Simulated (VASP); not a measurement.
PbSe (Clausthalite), 2 atoms in the cell. It takes space group Fm-3m (No. 225, cubic). Conventional cell: a = 6.121 Å, b = 6.121 Å, c = 6.121 Å, α = 90.00°, β = 90.00°, γ = 90.00°. Pb (site symmetry m-3m) has 6 Se at 3.06 Å within 4.0 Å. Se (site symmetry m-3m) has 6 Pb at 3.06 Å within 4.0 Å. 

```yaml
Program: VASP 6.6.1
Task: single point
Functional: PBE
Potentials_or_basis: VASP PAW PBE potentials, release 64 (Pb_d, Se)
Cutoff: 500 eV
k_mesh: 4 × 4 × 4
Occupations: gaussian, width 0.01 eV
Spin: no spin polarisation
Dipole_correction: no
Further_INCAR_settings: ALGO = Normal; EDIFF = 1e-06; NBANDS = 17
```

Potentials or basis: VASP PAW PBE potentials, release 64 (Pb_d, Se).

Run with:

```console
$ cat potpaw_PBE.64/Pb_d/POTCAR potpaw_PBE.64/Se/POTCAR > POTCAR
$ mpirun -np 1 vasp_std > vasp.out
```

Hardware: 1 thread of Intel Xeon 8259CL, with other jobs on the host.

**Question.** Estimate the wall time of this run.

**Answer.** It took 15 s on 1 thread of Intel Xeon 8259CL (shared host), peak memory 0.17 GiB. Counts: scf iterations 12, k points 8.
